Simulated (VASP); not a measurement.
# Te2Mo in VASP: notebook, part 2 of 2

VASP 6.6.1. The steps go on from the part before.

## 4. Single point, PBE+D3(BJ)

This run uses another cell than the first one.

Input file INCAR:

```
PREC     = Accurate       # precision mode
ENCUT    = 400            # plane-wave cutoff, eV
EDIFF    = 1E-6           # SCF threshold, eV
ISMEAR   = 0              # smearing method
SIGMA    = 0.05           # smearing width, eV
LREAL    = False          # projectors in reciprocal space
LASPH    = True           # aspherical terms in the spheres
NELM     = 120            # most SCF steps
ALGO     = Normal         # electronic algorithm
ISIF     = 2              # what is computed and relaxed
LWAVE    = False          # write WAVECAR
LCHARG   = False          # write CHGCAR
LDIPOL   = True         
IDIPOL   = 3            
DIPOL    = 0.5 0.5 0.255
GGA      = PE             # functional
IVDW     = 12             # dispersion correction
NBANDS   = 20             # bands
GGA_COMPAT= False        
NELMDL   = -8
```

Input file KPOINTS:

```
Automatic mesh
0
Gamma
  9 9 1
```

Input file POSCAR:

```
Te2Mo
1.0
    3.5038815618      0.0000000000      0.0000000000
   -1.7519407809      3.0344504444      0.0000000000
    0.0000000000      0.0000000000     24.7677192917
Te Mo
2 1
Direct
    0.3333333333      0.6666666667      0.1816881057
    0.3333333333      0.6666666667      0.3284056780
    0.6666666667      0.3333333333      0.2550468918
```

The run is started by

```console
cat potpaw_PBE.64/Te/POTCAR potpaw_PBE.64/Mo_sv/POTCAR > POTCAR
mpirun -np 1 vasp_std > vasp.out
```

It took 63 s on 1 thread of Intel Xeon 8481C, shared host; peak memory 0.3 GiB.

The run converged. Its results:

- Free energy: -19.2092 eV
- Largest force: 0.015 eV/Å
- Band gap on the k mesh: 1.19 eV
- Dispersion energy per atom: -0.401 eV

Forces on the atoms (eV/Å):
```
Te   0.000  0.000 -0.015
Te   0.000  0.000  0.015
Mo   0.000  0.000  0.000
```

Levels at points of the mesh, in eV from the valence-band top:
```tsv
k point	band 10	band 11	band 12	band 13	band 14	band 15	band 16	band 17
(0.00, 0.00, 0.00)	-1.60	-0.82	-0.82	-0.58	3.21	3.21	3.48	3.48
```

Caveat: spin-orbit coupling is left out, which moves the levels of the heavy elements.

## 5. Single point, PBE+D3(BJ)

This run uses another cell than the first one.

Input file INCAR:

```
SYSTEM = Te2Mo
PREC     = Accurate       ! precision mode
ENCUT    = 400            ! plane-wave cutoff, eV
EDIFF    = 1E-6           ! SCF threshold, eV
ISMEAR   = 0              ! smearing method
SIGMA    = 0.05           ! smearing width, eV
LREAL    = .False.        ! projectors in reciprocal space
LASPH    = .True.         ! aspherical terms in the spheres
NELM     = 120            ! most SCF steps
ALGO     = Normal         ! electronic algorithm
ISIF     = 2              ! what is computed and relaxed
LWAVE    = .False.        ! write WAVECAR
LCHARG   = .False.        ! write CHGCAR
LDIPOL   = .True.       
IDIPOL   = 3            
DIPOL    = 0.5 0.5 0.255
GGA      = PE             ! functional
IVDW     = 12             ! dispersion correction
NBANDS   = 20             ! bands
GGA_COMPAT= .False.      
NELMDL   = -8
```

Input file KPOINTS:

```
regular mesh
0
Gamma
  9 9 1
  0 0 0
```

Input file POSCAR:

```
Te2Mo
1.0
    3.5038814672      0.0000000000      0.0000000000
   -1.7519407336      3.0344503624      0.0000000000
    0.0000000000      0.0000000000     24.7677196825
Te Mo
2 1
Direct
    0.3333333333      0.6666666667      0.1816881028
    0.3333333333      0.6666666667      0.3284056807
    0.6666666667      0.3333333333      0.2550468917
```

Potentials or basis: VASP PAW PBE potentials, release 64 (Te, Mo_sv).

The run is started by

```console
cat potpaw_PBE.64/Te/POTCAR potpaw_PBE.64/Mo_sv/POTCAR > POTCAR
mpirun -np 1 vasp_std > vasp.out
```

OUTCAR:

```text
SYSTEM = Te2Mo
   PREC = Accurate
   ENCUT = 400
   EDIFF = 1E-6
   ISMEAR = 0
   LREAL = .False.
   LASPH = .True.
   NELM = 120
   ISIF = 2
   GGA = PE
   IVDW = 12
   NELMDL = -8
 IVDW          = 12

 ion  position               nearest neighbor table
   1  0.333  0.667  0.182-   3 2.72   3 2.72   3 2.72   2 3.63
   2  0.333  0.667  0.328-   3 2.72   3 2.72   3 2.72   1 3.63
   3  0.667  0.333  0.255-   1 2.72   1 2.72   1 2.72   2 2.72   2 2.72   2 2.72

  LATTYP: Found a hexagonal cell.
 ALAT       =     3.5038814672
 C/A-ratio  =     7.0686522687

  Lattice vectors:

 A1 = (   3.5038814672,   0.0000000000,   0.0000000000)
 A2 = (  -1.7519407336,   3.0344503624,   0.0000000000)
 A3 = (   0.0000000000,   0.0000000000,  24.7677196825)

Analysis of symmetry for initial positions (statically):
=====================================================================
 Subroutine PRICEL returns:
 Original cell was already a primitive cell.

 Routine SETGRP: Setting up the symmetry group for a
 hexagonal supercell.

 Subroutine GETGRP returns: Found 12 space group operations
 (whereof  6 operations were pure point group operations)
[... 163 lines left out ...]
 cond. band min:       0.0051773071   @ k =   0.3333   0.3333   0.0000
 fundamental gap:      1.1886798936
 Fermi energy:        -0.8925639839

 k-point     1 :       0.0000    0.0000    0.0000
  band No.  band energies     occupation
      1     -61.8333      2.00000
      2     -36.0127      2.00000
      3     -35.8692      2.00000
      4     -35.8692      2.00000
      5     -13.8871      2.00000
      6     -12.9570      2.00000
[... 265 lines left out ...]
     19       3.9528      0.00000
     20       6.1114      0.00000

------------------------ aborting loop because EDIFF is reached ----------------------------------------

 vacuum level on the upper side and lower side of the slab       (xc-potential included)        -0.007        -0.007

 Edisp (eV)   -1.20254

 E8    (eV) :    -0.5851

  FORCE on cell =-STRESS in cart. coord.  units (eV):
  Direction    XX          YY          ZZ          XY          YZ          ZX
  --------------------------------------------------------------------------------------
  -------------------------------------------------------------------------------------
  Total      -0.09442    -0.09442    -0.05813     0.00000     0.00000     0.00000
  in kB      -0.57444    -0.57444    -0.35368     0.00000     0.00000     0.00000
  external pressure =       -0.50 kB  Pullay stress =        0.00 kB

 VOLUME and BASIS-vectors are now :
 -----------------------------------------------------------------------------
  energy-cutoff  :      400.00
  volume of cell :      263.34
      direct lattice vectors                 reciprocal lattice vectors
     3.503881467  0.000000000  0.000000000     0.285397782  0.164774486  0.000000000
    -1.751940734  3.034450362  0.000000000     0.000000000  0.329548973  0.000000000
     0.000000000  0.000000000 24.767719683     0.000000000  0.000000000  0.040375134

 POSITION                                       TOTAL-FORCE (eV/Angst)
 -----------------------------------------------------------------------------------
     -0.00000      2.02297      4.50000         0.000000      0.000000     -0.015165
     -0.00000      2.02297      8.13386         0.000000      0.000000      0.015165
      1.75194      1.01148      6.31693        -0.000000     -0.000000     -0.000000
 -----------------------------------------------------------------------------------
    total drift:                               -0.000000      0.000000     -0.000022

  FREE ENERGIE OF THE ION-ELECTRON SYSTEM (eV)
  ---------------------------------------------------
  free  energy   TOTEN  =       -19.2092467125 eV

  energy  without entropy=      -19.2092467125  energy(sigma->0) =      -19.20924671

 vacuum level on the upper side and lower side of the slab         3.647         3.647
```

OSZICAR:

```text
N       E                     dE             d eps       ncg     rms          rms(c)
DAV:   1     0.108973938071E+03    0.10897E+03   -0.11345E+04   672   0.794E+02
DAV:   2    -0.102856507935E+02   -0.11926E+03   -0.11665E+03   672   0.176E+02
DAV:   3    -0.184788701697E+02   -0.81932E+01   -0.81099E+01   644   0.400E+01
[... 17 lines left out ...]
DAV:  21    -0.180066869779E+02   -0.34330E-04   -0.70901E-07   496   0.263E-03    0.162E-03
DAV:  22    -0.180067024552E+02   -0.15477E-04   -0.39193E-07   500   0.161E-03    0.106E-03
DAV:  23    -0.180067080997E+02   -0.56446E-05   -0.11247E-07   412   0.118E-03    0.396E-04
DAV:  24    -0.180067096144E+02   -0.15146E-05   -0.33435E-08   368   0.615E-04    0.215E-04
DAV:  25    -0.180067099671E+02   -0.35271E-06   -0.53395E-09   316   0.254E-04
   1 F= -.19209247E+02 E0= -.19209247E+02  d E =-.137578E-17
```

Run time: 84 s. Hardware: 1 thread of Intel Xeon 8481C, shared host; peak memory 0.3 GiB.

Results:

| Item | Value |
| --- | --- |
| Free energy | -19.2092 eV |
| Largest force | 0.015 eV/Å |
| Band gap on the k mesh | 1.19 eV |
| Dispersion energy per atom | -0.401 eV |

Forces in eV/Å, atoms in the order of the input:
```
Te   0.000  0.000 -0.015
Te   0.000  0.000  0.015
Mo   0.000  0.000  0.000
```

Caveat: spin-orbit coupling is left out, which moves the levels of the heavy elements.

## 6. Overview

```tsv
cell	gap on the mesh (eV)	largest force (eV/Å)
a = 3.504, b = 3.504, c = 20.234 Å, angles 90.0, 90.0, 120.0°, 3 atoms	1.19	0.02
a = 3.504, b = 3.504, c = 19.134 Å, angles 90.0, 90.0, 120.0°, 3 atoms	1.19	0.02
a = 3.504, b = 3.504, c = 24.768 Å, angles 90.0, 90.0, 120.0°, 3 atoms	1.19	0.02
```

Alike in all rows: task single point; level PBE+D3(BJ); potentials or basis VASP PAW PBE potentials, release 64 (Te, Mo_sv); no spin polarisation; k mesh 9 × 9 × 1; cutoff (eV) 400; smearing gaussian 0.05 eV.

Caveats: spin-orbit coupling is left out, which moves the levels of the heavy elements.

Total energies depend on the potentials used, so only differences within one code and one set of settings carry meaning.
